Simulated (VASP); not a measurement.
# Ta4NiO11 (P2/m) in VASP: further runs

Aim: see how the results for Ta4NiO11 move with the level of theory and the settings. Levels: PBEsol+D3(BJ), r2SCAN. Tasks: single point.

Program: VASP 6.6.1. These are calculated values, not measurements. Logs are shortened: lines on timing, memory, paths and dates and some standing lists are left out, and cuts for length are marked.

### Step 1. The cell of the first run

Symmetry: P2/m, No. 10, monoclinic system. Conventional cell: a = 4.668 Å, b = 5.751 Å, c = 7.458 Å, α = 90.00°, β = 106.27°, γ = 90.00°. Within 2.5 Å of Ta (site symmetry m) lie 6 O at 1.86 to 2.17 Å. Within 2.5 Å of Ta (site symmetry m) lie 5 O at 1.87 to 1.94 Å. Within 2.5 Å of Ni (site symmetry 2/m) lie 4 O at 1.91 Å. Within 2.5 Å of O (site symmetry 1) lie 1 Ni at 1.91 Å and 2 Ta at 1.93 to 2.17 Å and 2 O at 2.30 to 2.31 Å. Within 2.5 Å of O (site symmetry 1) lie 2 Ta at 1.92 to 1.94 Å. O (site symmetry 2/m) has 2 Ta at 1.98 Å within 2.6 Å. Within 2.5 Å of O (site symmetry 2/m) lie 2 Ta at 1.87 Å. Within 2.5 Å of O (site symmetry 2/m) lie 2 Ta at 1.86 Å and 4 O at 2.30 Å.

### Step 2. Single point, PBEsol+D3(BJ), collinear spin, ferromagnetic start

INCAR

```
ALGO = Normal ; EDIFF = 1E-7
ENCUT = 520 ; GGA = PS
ISIF = 2 ; ISMEAR = -1
ISPIN = 2 ; IVDW = 12
KPAR = 4 ; LASPH = True
LCHARG = False ; LMAXMIX = 4
LORBIT = 11 ; LREAL = Auto
LWAVE = False ; MAGMOM = 0 0 0 0 1 0 0 0 0 0 0 0 0 0 0 0
NBANDS = 78 ; NELM = 150
PREC = Accurate ; SIGMA = 0.05
```

KPOINTS

```
k-points
0
Gamma
  4 4 3
```

POSCAR

```
Ta4NiO11
1.0
    4.6682624898      0.0000000000     -0.0451650504
    0.0000000000      5.7505583771      0.0000000000
   -2.0199114352      0.0000000000      7.1791811314
Ta Ni O
4 1 11
Direct
    0.6041682896      0.5000000000      0.7600901080
    0.3958317104      0.5000000000      0.2399098920
    0.1590426070      0.0000000000      0.7962207391
    0.8409573930      0.0000000000      0.2037792609
    0.5000000000      0.0000000000      0.5000000000
    0.3297833689      0.7994452924      0.6462853732
    0.6702166311      0.7994452924      0.3537146268
    0.9029951324      0.2604599771      0.8092274848
    0.0970048676      0.2604599771      0.1907725152
    0.6702166311      0.2005547076      0.3537146268
    0.3297833689      0.2005547076      0.6462853732
    0.0970048676      0.7395400229      0.1907725152
    0.9029951324      0.7395400229      0.8092274848
    0.5000000000      0.5000000000      0.0000000000
    0.5000000000      0.0000000000      0.0000000000
    0.5000000000      0.5000000000      0.5000000000
```

Potentials or basis: VASP PAW PBE potentials, release 64 (Ta_pv, Ni, O).

Started as:

```console
$ cat potpaw_PBE.64/Ta_pv/POTCAR potpaw_PBE.64/Ni/POTCAR potpaw_PBE.64/O/POTCAR > POTCAR
$ mpirun -np 4 vasp_std > vasp.out
```

OUTCAR:

```text
EDIFF = 1E-7
   ENCUT = 520
   GGA = PS
   ISIF = 2
   ISMEAR = -1
   ISPIN = 2
   IVDW = 12
   LASPH = True
   LORBIT = 11
   LREAL = Auto
   NELM = 150
   PREC = Accurate
 IVDW          = 12

 ion  position               nearest neighbor table
   1  0.604  0.500  0.760-  16 1.86  13 1.92   8 1.92  14 1.98  11 2.17   6 2.17   3 3.60   3 3.60

   2  0.396  0.500  0.240-  16 1.86  12 1.92   9 1.92  14 1.98  10 2.17   7 2.17   4 3.60   4 3.60

   3  0.159  0.000  0.796-  15 1.87  11 1.93   6 1.93  13 1.94   8 1.94   5 3.06   5 3.25   1 3.60
                             1 3.60
   4  0.841  0.000  0.204-  15 1.87  10 1.93   7 1.93  12 1.94   9 1.94   5 3.06   5 3.25   2 3.60
                             2 3.60
   5  0.500  0.000  0.500-   6 1.91   7 1.91  10 1.91  11 1.91   3 3.06   4 3.06   3 3.25   4 3.25

   6  0.330  0.799  0.646-   5 1.91   3 1.93   1 2.17
   7  0.670  0.799  0.354-   5 1.91   4 1.93   2 2.17
   8  0.903  0.260  0.809-   1 1.92   3 1.94
   9  0.097  0.260  0.191-   2 1.92   4 1.94
  10  0.670  0.201  0.354-   5 1.91   4 1.93   2 2.17
  11  0.330  0.201  0.646-   5 1.91   3 1.93   1 2.17
  12  0.097  0.740  0.191-   2 1.92   4 1.94
  13  0.903  0.740  0.809-   1 1.92   3 1.94
  14  0.500  0.500  0.000-   1 1.98   2 1.98
  15  0.500  0.000  0.000-   3 1.87   4 1.87
  16  0.500  0.500  0.500-   1 1.86   2 1.86

  LATTYP: Found a simple monoclinic cell.
 ALAT       =     4.6684809687
 B/A-ratio  =     1.2317836178
 C/A-ratio  =     1.5975062636
 COS(beta)  =    -0.2801410458

  Lattice vectors:

 A1 = (   4.6682624898,   0.0000000000,  -0.0451650504)
 A2 = (   0.0000000000,   5.7505583771,   0.0000000000)
 A3 = (  -2.0199114352,   0.0000000000,   7.1791811314)

Analysis of symmetry for initial positions (statically):
=====================================================================
 Subroutine PRICEL returns:
 Original cell was already a primitive cell.

 Routine SETGRP: Setting up the symmetry group for a
 simple monoclinic supercell.

 Subroutine GETGRP returns: Found  4 space group operations
 (whereof  4 operations were pure point group operations)
 out of a pool of  4 trial point group operations.

The static configuration has the point symmetry C_2h.

Analysis of symmetry for dynamics (positions and initial velocities):
=====================================================================
 Subroutine PRICEL returns:
 Original cell was already a primitive cell.

 Routine SETGRP: Setting up the symmetry group for a
 simple monoclinic supercell.

 Subroutine GETGRP returns: Found  4 space group operations
 (whereof  4 operations were pure point group operations)
 out of a pool of  4 trial point group operations.

The dynamic configuration has the point symmetry C_2h.

Analysis of structural, dynamic, and magnetic symmetry:
=====================================================================
 Subroutine PRICEL returns:
 Original cell was already a primitive cell.

 Routine SETGRP: Setting up the symmetry group for a
 simple monoclinic supercell.

 Subroutine GETGRP returns: Found  4 space group operations
 (whereof  4 operations were pure point group operations)
 out of a pool of  4 trial point group operations.

The overall configuration has the point symmetry C_2h.

 Subroutine INISYM returns: Found  4 space group operations
 (whereof  4 operations are pure point group operations),
 and found     1 'primitive' translations

----------------------------------------------------------------------------------------

                                     Primitive cell

  volume of cell :     192.2013

  direct lattice vectors                    reciprocal lattice vectors
     4.668262490  0.000000000 -0.045165050     0.214797162  0.000000000  0.060434642
     0.000000000  5.750558377  0.000000000     0.000000000  0.173896157  0.000000000
    -2.019911435  0.000000000  7.179181131     0.001351314  0.000000000  0.139671853

  length of vectors
     4.668480969  5.750558377  7.457927589     0.223137103  0.173896157  0.139678390

  position of ions in fractional coordinates (direct lattice)
     0.604168290  0.500000000  0.760090108
[... 86 lines left out ...]
   total plane-waves  NPLWV =  96768
   dimension x,y,z NGX =    36 NGY =   48 NGZ =   56
   dimension x,y,z NGXF=    72 NGYF=   96 NGZF=  112
   ions per type =               4   1  11
   NGX,Y,Z   is equivalent  to a cutoff of  12.82, 13.88, 12.48 a.u.
   NGXF,Y,Z  is equivalent  to a cutoff of  25.64, 27.75, 24.97 a.u.
 SYSTEM =  unknown system
   PREC   = accura    normal or accurate (medium, high low for compatibility)
   ISTART =      0    job   : 0-new  1-cont  2-samecut
   ICHARG =      2    charge: 1-file 2-atom 10-const
   ISPIN  =      2    spin polarized calculation?
   LNONCOLLINEAR =      F non collinear calculations
   LSORBIT =      F    spin-orbit coupling
   LASPH  =      T    aspherical Exc in radial PAW
   ENCUT  =  520.0 eV  38.22 Ry    6.18 a.u.   8.68 10.69 13.87*2*pi/ulx,y,z
   NELM   =    150;   NELMIN=  2; NELMDL= -5     # of ELM steps
   EDIFF  = 0.1E-06   stopping-criterion for ELM
   LREAL  =      T    real-space projection
   EDIFFG = 0.1E-05   stopping-criterion for IOM
   NSW    =      0    number of steps for IOM
   IBRION =     -1    ionic relax: 0-MD 1-quasi-New 2-CG
   NFREE  =      0    steps in history (QN), initial steepest desc. (CG)
   ISIF   =      2    stress and relaxation
   ISYM   =      2    0-nonsym 1-usesym 2-fastsym
   POTIM  = 0.5000    time-step for ionic-motion
   TEBEG  =    0.0;   TEEND  =   0.0 temperature during run
   PSTRESS=    0.0 pullay stress
   NELECT =     120.0000    total number of electrons
   NUPDOWN=      -1.0000    fix difference up-down
   EMIN   =  10.00;   EMAX   =-10.00  energy-range for DOS
   EFERMI =   0.00;   METHOD = LEGACY
   ISMEAR =    -1;   SIGMA  =   0.05  broadening in eV -4-tet -1-fermi 0-gaus
   EFERMI_NEDOS =   21; number of points for ismear=-14 and -15
   IALGO  =     38    algorithm
   IMIX   =      4    mixing-type and parameters
     AMIX     =   0.40;   BMIX     =  1.00
     AMIX_MAG =   1.60;   BMIX_MAG =  1.00
  volume/ion in A,a.u.               =      12.01        81.06
  Fermi-wavevector in a.u.,A,eV,Ry     =   1.399211  2.644125 26.637358  1.957791
  Thomas-Fermi vector in A             =   2.522293
   LORBIT       =     11    0 simple, 1 ext, 2 COOP (PROOUT), +10 PAW based schemes
   GGA     = PS    functional components
   LHFCALC =     F    Hartree Fock is set to
   AEXX    =    0.0000 exact exchange contribution
   IVDW    =    12    specifies the selected vdW correction
   LEPSILON=     F    determine dielectric tensor
   LRPA    =     F    only Hartree local field effects (RPA)
 spin polarized calculation
  energy-cutoff  :      520.00
  volume of cell :      192.20
 maximum number of plane-waves:      5202
 NGX is ok and might be reduce to    36

 number of electron     119.9999987 magnetization       0.0040975

 number of electron     119.9999988 magnetization      -0.0000023

 Free energy of the ion-electron system (eV)
  ---------------------------------------------------
  ext. energy  EPLUGINS =         0.00000000
  ---------------------------------------------------
  free energy    TOTEN  =      -150.97205513 eV

  energy without entropy =     -150.97201872  energy(sigma->0) =     -150.97203692

 E-fermi :   3.7687     XC(G=0): -11.1605

 val. band max:        3.2638746711   @ k =   0.0000   0.5000   0.3333
 cond. band min:       4.1734736537   @ k =   0.5000   0.5000   0.3333
 fundamental gap:      0.9095989826
 Fermi energy:         3.7687223091

 spin component 1

 k-point     1 :       0.0000    0.0000    0.0000
  band No.  band energies     occupation
      1     -32.2487      1.00000
      2     -32.1540      1.00000
      3     -32.1403      1.00000
      4     -32.1241      1.00000
      5     -32.1233      1.00000
      6     -32.1206      1.00000
[... 1564 lines left out ...]
     71       7.6142      0.00000
     72       7.8038      0.00000
 Fermi energy:         3.7687223091

 spin component 2

 k-point     1 :       0.0000    0.0000    0.0000
  band No.  band energies     occupation
      1     -32.2487      1.00000
      2     -32.1540      1.00000
      3     -32.1403      1.00000
      4     -32.1241      1.00000
      5     -32.1233      1.00000
      6     -32.1206      1.00000
[... 1564 lines left out ...]
     71       7.6142      0.00000
     72       7.8038      0.00000
 [bands above 72 left out]

------------------------ aborting loop because EDIFF is reached ----------------------------------------

 Edisp (eV)   -2.93124

 E8    (eV) :    -1.8965

  FORCE on cell =-STRESS in cart. coord.  units (eV):
  Direction    XX          YY          ZZ          XY          YZ          ZX
  --------------------------------------------------------------------------------------
  -------------------------------------------------------------------------------------
  Total       1.28138     1.36767     1.38050     0.00000     0.00000    -0.26376
  in kB      10.68148    11.40084    11.50775     0.00000     0.00000    -2.19872
  external pressure =       11.20 kB  Pullay stress =        0.00 kB

 VOLUME and BASIS-vectors are now :
 -----------------------------------------------------------------------------
  energy-cutoff  :      520.00
  volume of cell :      192.20
      direct lattice vectors                 reciprocal lattice vectors
     4.668262490  0.000000000 -0.045165050     0.214797162  0.000000000  0.060434642
     0.000000000  5.750558377  0.000000000     0.000000000  0.173896157  0.000000000
    -2.019911435  0.000000000  7.179181131     0.001351314  0.000000000  0.139671853

 POSITION                                       TOTAL-FORCE (eV/Angst)
 -----------------------------------------------------------------------------------
      1.28510      2.87528      5.42954        -0.087070     -0.000000      0.071356
      1.36325      2.87528      1.70448         0.087070     -0.000000     -0.071356
     -0.86584      0.00000      5.70903        -0.111084     -0.000000      0.023916
      3.51419      0.00000      1.42499         0.111084     -0.000000     -0.023916
      1.32418      0.00000      3.56701         0.000000     -0.000000      0.000000
      0.23408      4.59726      4.62491         0.040629     -0.070658     -0.056067
[... 8 lines left out ...]
      2.33413      0.00000     -0.02258         0.000000     -0.000000      0.000000
      1.32418      2.87528      3.56701         0.000000     -0.000000      0.000000
 -----------------------------------------------------------------------------------
    total drift:                                0.000000      0.000000     -0.000000

  FREE ENERGIE OF THE ION-ELECTRON SYSTEM (eV)
  ---------------------------------------------------
  free  energy   TOTEN  =      -153.9032945668 eV

  energy  without entropy=     -153.9032581565  energy(sigma->0) =     -153.90327636

 total charge

# of ion       s       p       d       tot
------------------------------------------
    1        0.349   6.337   2.155   8.841
    2        0.349   6.337   2.155   8.841
    3        0.370   6.346   2.288   9.005
    4        0.370   6.346   2.288   9.005
    5        0.425   0.486   8.350   9.261
    6        1.566   3.479   0.000   5.045
[... 8 lines left out ...]
   15        1.567   3.543   0.000   5.111
   16        1.584   3.555   0.000   5.139
--------------------------------------------------
tot         19.111  64.340  17.236 100.687

 magnetization (x)

# of ion       s       p       d       tot
------------------------------------------
    1       -0.000   0.000  -0.000  -0.000
    2       -0.000   0.000  -0.000  -0.000
    3        0.000  -0.000   0.000   0.000
    4        0.000  -0.000   0.000   0.000
    5       -0.000  -0.000   0.000   0.000
    6        0.000  -0.000   0.000  -0.000
[... 8 lines left out ...]
   15       -0.000   0.000   0.000   0.000
   16        0.000   0.000   0.000   0.000
--------------------------------------------------
tot         -0.000   0.000   0.000   0.000
```

It took 4.9 min on 4 MPI ranks of Intel Xeon 6975P-C (Granite Rapids), shared host; peak memory 0.65 GiB.

Results:

```
Free energy                                           : -153.9033 eV
Pressure                                              : 1.1 GPa
Largest force                                         : 0.114 eV/Å
Band gap on the k mesh                                : 0.91 eV (least direct gap 0.95 eV)
Net moment                                            : 0.00 μB per cell
Valence electrons inside the program's atomic spheres : Ta 8.84, 9.01 (each value once); Ni 9.26; O 5.04, 5.07, 5.11, 5.14 (each value once)
Dispersion energy per atom                            : -0.183 eV
```

Forces on the atoms (eV/Å):
```
Ta  -0.087  0.000  0.071
Ta   0.087  0.000 -0.071
Ta  -0.111  0.000  0.024
Ta   0.111  0.000 -0.024
Ni   0.000  0.000  0.000
O    0.041 -0.071 -0.056
O   -0.041 -0.071  0.056
O    0.000  0.003  0.023
O    0.000  0.003 -0.023
O   -0.041  0.071  0.056
O    0.041  0.071 -0.056
O    0.000 -0.003 -0.023
O    0.000 -0.003  0.023
O    0.000  0.000  0.000
O    0.000  0.000  0.000
O    0.000  0.000  0.000
```

Stress tensor (GPa, compression positive):
```
 1.07  0.00 -0.22
 0.00  1.14  0.00
-0.22  0.00  1.15
```

Levels at points of the mesh, in eV from the valence-band top:
Spin up:
| k point | band 58 | band 59 | band 60 | band 61 | band 62 | band 63 |
| --- | --- | --- | --- | --- | --- | --- |
| (0.00, 0.00, 0.00) | -0.42 | -0.12 | -0.08 | 1.11 | 1.30 | 1.81 |
| (0.50, 0.00, 0.00) | -0.32 | -0.26 | -0.19 | 1.22 | 1.66 | 2.00 |
| (0.00, 0.50, 0.00) | -0.23 | -0.05 | -0.03 | 1.24 | 2.06 | 2.22 |
| (0.50, 0.50, 0.00) | -0.25 | -0.23 | -0.04 | 1.05 | 2.21 | 2.51 |
Spin down:
```tsv
k point	band 57	band 58	band 59	band 60	band 61	band 62	band 63	band 64
(0.00, 0.00, 0.00)	-0.73	-0.42	-0.12	-0.08	1.11	1.30	1.81	2.04
(0.50, 0.00, 0.00)	-0.78	-0.32	-0.26	-0.19	1.22	1.66	2.00	2.11
(0.00, 0.50, 0.00)	-0.79	-0.23	-0.05	-0.03	1.24	2.06	2.22	2.23
(0.50, 0.50, 0.00)	-0.66	-0.25	-0.23	-0.04	1.05	2.21	2.51	2.56
```

Caveat: the moments typed at the start vanished in this run; the PAW data sets were made with another functional, which shifts forces and pressure a little; spin-orbit coupling is left out, which moves the levels of the heavy elements. A k mesh can miss the band edges.

### Step 3. Single point, r2SCAN, collinear spin, ferromagnetic start

This run uses another cell than the first one, of 12.29 Å³/atom.

POSCAR

```
Ta4NiO11
1.0
    4.7607402606      0.0000000000     -0.0126011411
    0.0000000000      5.7347573663      0.0000000000
   -2.0089575318      0.0000000000      7.2100456631
Ta Ni O
4 1 11
Direct
    0.6067845146      0.5000000000      0.7597090992
    0.3932154854      0.5000000000      0.2402909008
    0.1648185608      0.0000000000      0.7997598164
    0.8351814392      0.0000000000      0.2002401836
    0.5000000000      0.0000000000      0.5000000000
    0.3272383495      0.7960237732      0.6513135105
    0.6727616505      0.7960237732      0.3486864895
    0.8952695658      0.2552155278      0.8070321319
    0.1047304342      0.2552155278      0.1929678681
    0.6727616505      0.2039762268      0.3486864895
    0.3272383495      0.2039762268      0.6513135105
    0.1047304342      0.7447844722      0.1929678681
    0.8952695658      0.7447844722      0.8070321319
    0.5000000000      0.5000000000      0.0000000000
    0.5000000000      0.0000000000      0.0000000000
    0.5000000000      0.5000000000      0.5000000000
```

INCAR.step1

```
ALGO = Normal ; EDIFF = 1E-4
ENCUT = 520 ; GGA = PE
ISMEAR = -1 ; ISPIN = 2
KPAR = 4 ; LASPH = T
LCHARG = F ; LMAXMIX = 4
LREAL = Auto ; LWAVE = T
MAGMOM = 0 0 0 0 1 0 0 0 0 0 0 0 0 0 0 0 ; NBANDS = 78
NELM = 150 ; PREC = Accurate
SIGMA = 0.05
```

INCAR.step2

```
ALGO = Normal ; EDIFF = 1E-6
ENCUT = 520 ; ISIF = 2
ISMEAR = -1 ; ISPIN = 2
ISTART = 1 ; KPAR = 4
LASPH = T ; LCHARG = F
LMAXMIX = 4 ; LMIXTAU = T
LORBIT = 11 ; LREAL = Auto
LWAVE = F ; MAGMOM = 0 0 0 0 1 0 0 0 0 0 0 0 0 0 0 0
METAGGA = R2SCAN ; NBANDS = 78
NELM = 150 ; PREC = Accurate
SIGMA = 0.05
```

KPOINTS is that of step 2.

Potentials or basis: VASP PAW PBE potentials, release 64 (Ta_pv, Ni, O).

Started as:

```console
$ cat potpaw_PBE.64/Ta_pv/POTCAR potpaw_PBE.64/Ni/POTCAR potpaw_PBE.64/O/POTCAR > POTCAR
$ cp INCAR.step1 INCAR
$ mpirun -np 4 vasp_std > vasp.out
$ cp INCAR.step2 INCAR
$ mpirun -np 4 vasp_std > vasp.out
```

Wall time 9.5 min (4 MPI ranks of Intel Xeon 6975P-C (Granite Rapids), shared host); peak memory 0.67 GiB.

The run converged. Its results:

```yaml
Free_energy: -312.6535 eV
Pressure: 1.0 GPa
Largest_force: 0.267 eV/Å
Band_gap_on_the_k_mesh: 1.05 eV (least direct gap 1.13 eV)
Net_moment: 0.00 μB per cell
Valence_electrons_inside_the_program's_atomic_spheres: Ta 8.75, 8.94 (each value once); Ni 9.10; O 5.10, 5.11, 5.08, 5.16, 5.19 (each value once)
```

Forces on the atoms (eV/Å):
```
Ta   0.032  0.000  0.098
Ta  -0.032  0.000 -0.098
Ta  -0.266  0.000  0.011
Ta   0.266  0.000 -0.011
Ni   0.000  0.000  0.000
O    0.163  0.032 -0.209
O   -0.163  0.032  0.209
O    0.004  0.030  0.042
O   -0.004  0.030 -0.042
O   -0.163 -0.032  0.209
O    0.163 -0.032 -0.209
O   -0.004 -0.030 -0.042
O    0.004 -0.030  0.042
O    0.000  0.000  0.000
O    0.000  0.000  0.000
O    0.000  0.000  0.000
```

Stress tensor (GPa, compression positive):
```
0.82 0.00 0.14
0.00 1.19 0.00
0.14 0.00 1.09
```

Levels at points of the mesh, in eV from the valence-band top:
Spin up:
| k point | band 58 | band 59 | band 60 | band 61 | band 62 | band 63 |
| --- | --- | --- | --- | --- | --- | --- |
| (0.00, 0.00, 0.00) | -0.41 | -0.31 | -0.17 | 1.22 | 1.62 | 2.16 |
| (0.50, 0.00, 0.00) | -0.46 | -0.41 | -0.12 | 1.33 | 1.91 | 2.35 |
| (0.00, 0.50, 0.00) | -0.32 | -0.27 | -0.04 | 1.31 | 2.43 | 2.49 |
| (0.50, 0.50, 0.00) | -0.45 | -0.36 | -0.04 | 1.17 | 2.45 | 2.93 |
Spin down:
| k point | band 58 | band 59 | band 60 | band 61 | band 62 | band 63 |
| --- | --- | --- | --- | --- | --- | --- |
| (0.00, 0.00, 0.00) | -0.41 | -0.31 | -0.17 | 1.22 | 1.62 | 2.16 |
| (0.50, 0.00, 0.00) | -0.46 | -0.41 | -0.12 | 1.33 | 1.91 | 2.35 |
| (0.00, 0.50, 0.00) | -0.32 | -0.27 | -0.04 | 1.31 | 2.43 | 2.49 |
| (0.50, 0.50, 0.00) | -0.45 | -0.36 | -0.04 | 1.17 | 2.45 | 2.93 |

Caveat: the moments typed at the start vanished in this run; the PAW data sets were made with another functional, which shifts forces and pressure a little; spin-orbit coupling is left out, which moves the levels of the heavy elements. A k mesh can miss the band edges.
